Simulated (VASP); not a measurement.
Here is a VASP 6.6.1 calculation.

Contents of INCAR:

```
SYSTEM = LaC
ALGO = Normal
EDIFF = 1E-6
ENCUT = 520
GGA = PE
ISIF = 2
ISMEAR = 0
LASPH = .True.
LCHARG = .True.
LELF = .True.
LREAL = .False.
LVHAR = .True.
LWAVE = .False.
NBANDS = 14
NELM = 60
PREC = Accurate
SIGMA = 0.05
```

The input KPOINTS:

```
k-points
0
Gamma
  12 12 12
  0 0 0
```

Contents of POSCAR:

```
LaC
1.0
    3.2809728104      0.0000000000      0.0000000000
    0.0000000000      3.2809728104      0.0000000000
    0.0000000000      0.0000000000      3.2809728104
La C
1 1
Direct
    0.0000000000      0.0000000000      0.0000000000
    0.5000000000      0.5000000000      0.5000000000
```

Potentials or basis: VASP PAW PBE potentials, release 64 (La, C).

Run with:

```bash
$ cat potpaw_PBE.64/La/POTCAR potpaw_PBE.64/C/POTCAR > POTCAR
$ mpirun -np 1 vasp_std > vasp.out
```

Problem. What does it give for the band gap on the k mesh?

Solution. Zero (an odd number of electrons rules out a gap without spin polarisation).

Problem. What does it give for the pressure?

Solution. -0.1 GPa.

Caveat: spin-orbit coupling is left out, which moves the levels of the heavy elements; an odd number of electrons without spin polarisation forces a metal; a magnetic or distorted state may lie lower.

Cost: the PBE single point behind this (2 atoms in its input) took 16 s (wall time) on one MPI rank of Intel Xeon 8481C. The host was shared with other jobs, which can slow a run.
